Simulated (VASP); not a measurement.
A run of VASP 6.6.1 is set up as follows.

File POSCAR:

```
CrCuO2
1.0
   -4.4515342897     -2.5700945205      0.0145615066
    1.5031613450     -2.6035518215      0.0000000000
    1.4698983793      0.8486462249      5.7095585662
Cr Cu O
2 2 4
Direct
    0.5000000000      0.0000000000      1.5000000000
    1.0000000000      0.5000000000      1.5000000000
    0.0000000000      0.0000000000      0.0000000000
    0.5000000000      0.5000000000      0.0000000000
    0.1066053261      0.0000000000      0.3230019040
    0.8933946739      0.0000000000      2.6769980960
    0.6066053268      0.5000000000      0.3230019048
    1.3933946732      0.5000000000      2.6769980952
```

The input INCAR.step1:

```
SYSTEM = CrCuO2
PREC = Accurate
ENCUT = 660
ISMEAR = 0
SIGMA = 0.05
LREAL = .FALSE.
LASPH = .TRUE.
NELM = 200
ISPIN = 2
MAGMOM = 2.65 -2.65 -0.05 0.05 0 0 0 0
LMAXMIX = 4
NBANDS = 49
GGA = PE
ALGO = Normal
EDIFF = 1E-5
LWAVE = .TRUE.
LCHARG = .FALSE.
GGA_COMPAT = .FALSE.
KPAR = 4
```

INCAR.step2

```
SYSTEM = CrCuO2
PREC = Accurate
ENCUT = 660
EDIFF = 1E-6
ISMEAR = 0
SIGMA = 0.05
LREAL = .FALSE.
LASPH = .TRUE.
NELM = 200
ALGO = Normal
ISIF = 2
LWAVE = .FALSE.
LCHARG = .FALSE.
ISPIN = 2
MAGMOM = 2.65 -2.65 -0.05 0.05 0 0 0 0
LORBIT = 11
LMAXMIX = 4
METAGGA = R2SCAN
LMIXTAU = .TRUE.
NBANDS = 49
ISTART = 1
GGA_COMPAT = .FALSE.
KPAR = 4
```

KPOINTS

```
Automatic mesh
0
G
  6 8 4
  0 0 0
```

Potentials or basis: VASP PAW PBE potentials, release 64 (Cr_pv, Cu, O).

Command:

```bash
$ cat potpaw_PBE.64/Cr_pv/POTCAR potpaw_PBE.64/Cu/POTCAR potpaw_PBE.64/O/POTCAR > POTCAR
$ cp INCAR.step1 INCAR
$ mpirun -np 4 vasp_std > vasp.out
$ cp INCAR.step2 INCAR
$ mpirun -np 4 vasp_std > vasp.out
```

**Question.** What does it give for the band gap on the k mesh?

**Answer.** 1.48 eV.

**Question.** What does it give for the site moments?

**Answer.** Cr +2.82, -2.82; Cu +0.01, -0.01; O +0.00, -0.00 (each value once) μB.

**Question.** Estimate the largest force.

**Answer.** 0.013 eV/Å.

**Question.** What does it give for the pressure?

**Answer.** -2.3 GPa.

Forces on the atoms (eV/Å):
```
Cr   0.000  0.000  0.000
Cr   0.000  0.000  0.000
Cu   0.000  0.000  0.000
Cu   0.000  0.000  0.000
O    0.001  0.001  0.013
O   -0.001 -0.001 -0.013
O    0.001  0.001  0.013
O   -0.001 -0.001 -0.013
```

Caveat: the PAW data sets were made with another functional, which shifts forces and pressure a little. A k mesh can miss the band edges.

Time and hardware: the r2SCAN single point behind this (8 atoms in its input) needed 14 min (wall time) on 4 MPI ranks of Intel Xeon Platinum 8259CL (Skylake/Cascade Lake). The host was shared with other jobs, which can slow a run.
